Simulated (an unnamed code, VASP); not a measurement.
La3LuO2: VASP beside the unnamed code

```
La Lu O
1.0
    -3.53900    3.53900    4.24918
     3.53900   -3.53900    4.24918
     3.53900    3.53900   -4.24918
La Lu O
3 1 2
Direct
  0.50000 0.00000 0.50000
  0.00000 0.50000 0.50000
  0.00000 0.00000 0.00000
  0.50000 0.50000 0.00000
  0.25745 0.25745 0.00000
  0.74255 0.74255 0.00000
```

Alike in both runs: functional PBE; k mesh 8 × 8 × 8; occupations gaussian, width 0.1 eV; no spin polarisation.

The unnamed code relaxed the structure, and its values are those at the end. VASP's run is a single point on that final structure, the one shown.

|  | VASP | unnamed code |
| --- | --- | --- |
| version | VASP 6.6.1 | unnamed code |
| potentials or method | VASP PAW PBE potentials, release 64 (La, Lu, O) | scalar-relativistic, plane waves, PAW |
| plane-wave cutoff (eV) | 520 | 420 |
| valence electrons in the cell | 70 | 70 |

```tsv
	VASP	unnamed code	unnamed code less VASP
gap on the k mesh at the Fermi level (eV)	none	none	-
pressure (GPa)	0.1	0.0	-0.07
rms of the force components (eV/Å)	0.044	0.000	-0.0437
```

A gap of «none» marks a metal or a gap that the smearing closes. With one functional, cell and mesh, what is left measures potentials, basis and numerics.

Neither program's run includes spin-orbit coupling.

Cost of the runs:

|  | VASP | unnamed code |
| --- | --- | --- |
| wall time | not given | 10 min |
| run on | 1 core | 1 thread |
| processor | AMD EPYC 9R45 (Zen 5) | AMD EPYC (Zen 3) |
| launch command | `mpirun -np 1 vasp_std > vasp.out` | `dft run input.yaml --threads 1 --pin off --max-ram 2560MiB --backend cpu --events-out ev --progress --plain --runs-dir out` |

Each time is that of a single run on a shared host, so it is rough. The unnamed code's time covers its whole relaxation, of 6 steps. The unnamed code was a development build. These times show the scale of the cost.
